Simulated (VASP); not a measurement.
Crystal: Be3Te4.

```
Be Te
1.0
    -3.64710    3.64710    3.64710
     3.64710   -3.64710    3.64710
     3.64710    3.64710   -3.64710
Be Te
3 4
Direct
  0.00000 0.50000 0.50000
  0.50000 0.00000 0.50000
  0.50000 0.50000 0.00000
  0.50000 0.50000 0.50000
  0.00000 0.00000 0.50000
  0.00000 0.50000 0.00000
  0.50000 0.00000 0.00000
```

The cell was generated, and may not be a known phase.

| Quantity | Value |
| --- | --- |
| Program | VASP 6.6.1 |
| Task | relaxation of cell and atoms |
| Functional | PBE |
| Potentials or basis | VASP PAW PBE potentials, release 64 (Be, Te) |
| Cutoff | 600 eV |
| k mesh | 3 × 3 × 3 |
| Occupations | gaussian, width 0.2 eV |
| Spin | no spin polarisation |

At the start: pressure -8.5 GPa; volume 27.72 Å³/atom.

Q: Where does the relaxation end?

A: Over 3 steps the energy falls by 212.2 meV/atom and the volume is 21.42 Å³/atom (-22.7 %); space group Im-3m (No. 229, to 0.1 Å) before and after.

Step by step:
```csv
step,energy change (eV),largest force (eV/Å),pressure (GPa),volume (Å³)
1,0.0000,0.0000,-8.48,194.05
2,-1.4430,0.0000,-2.11,155.67
3,-1.4855,0.0000,-0.21,149.96
```

Final structure:
```
Be Te
1.0
    -3.34686    3.34686    3.34686
     3.34686   -3.34686    3.34686
     3.34686    3.34686   -3.34686
Be Te
3 4
Cartesian
  3.3469 0.0000 0.0000
  0.0000 3.3469 0.0000
  0.0000 0.0000 3.3469
  1.6734 1.6734 1.6734
  1.6734 1.6734 -1.6734
  1.6734 -1.6734 1.6734
  -1.6734 1.6734 1.6734
```

Caveat: the k points lie up to 0.44 Å⁻¹ apart in the final cell, too coarse for converged energies and pressures of a metal; the volume moved by over 15 % at a fixed basis, so the end points are rough.

Run time: the PBE cell relaxation behind this (7 atoms in its input) needed 1.7 min of wall time on one MPI rank of Intel Xeon 8481C. The command was `mpirun -np 1 vasp_std > vasp.out`. The host was shared with other jobs.
